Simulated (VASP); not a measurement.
Here is a VASP 6.6.1 calculation.

The input INCAR:

```
ALGO     = Normal         # electronic algorithm
EDIFF    = 1E-6           # SCF threshold, eV
ENCUT    = 500            # plane-wave cutoff, eV
GGA      = PE             # functional
GGA_COMPAT= False        
ISIF     = 2              # what is computed and relaxed
ISMEAR   = 0              # smearing method
LASPH    = True           # aspherical terms in the spheres
LCHARG   = False          # write CHGCAR
LREAL    = False          # projectors in reciprocal space
LWAVE    = False          # write WAVECAR
NBANDS   = 40             # bands
NELM     = 120            # most SCF steps
PREC     = Accurate       # precision mode
SIGMA    = 0.2            # smearing width, eV
```

Contents of KPOINTS:

```
k-points
0
Gamma
  3 3 4
```

POSCAR

```
Sc5S
1.0
    6.7340134379      0.0000000000      0.0000000000
    0.0000000000      6.7340134379      0.0000000000
    0.0000000000      0.0000000000      3.1802084305
Sc S
5 1
Direct
    0.8047148132      0.5000000000      0.7311322630
    0.1952851868      0.5000000000      0.7311322630
    0.5000000000      0.8047148132      0.7311322630
    0.5000000000      0.1952851868      0.7311322630
    0.0000000000      0.0000000000      1.2317596181
    0.5000000000      0.5000000000      0.2311649198
```

Potentials or basis: VASP PAW PBE potentials, release 64 (Sc_sv, S).

The run is started by

```console
$ cat potpaw_PBE.64/Sc_sv/POTCAR potpaw_PBE.64/S/POTCAR > POTCAR
$ mpirun -np 1 vasp_std > vasp.out
```

Question: Estimate the band gap on the k mesh.

Answer: Zero (an odd number of electrons rules out a gap without spin polarisation).

Question: Estimate the pressure.

Answer: 0.2 GPa.

Question: What does it give for the largest force?

Answer: 0.029 eV/Å.

Forces in eV/Å, atoms in the order of the input:
```
Sc   0.029  0.000  0.001
Sc  -0.029  0.000  0.001
Sc   0.000  0.029  0.001
Sc   0.000 -0.029  0.001
Sc   0.000  0.000 -0.002
S    0.000  0.000 -0.001
```

Caveat: the k points lie up to 0.49 Å⁻¹ apart, too coarse for converged energies and pressures of a metal.

Time and hardware: the PBE single point behind this (6 atoms in its input) took 1.7 min of wall time on one MPI rank of Intel Xeon (Emerald Rapids). The host was shared, so the time is rough.
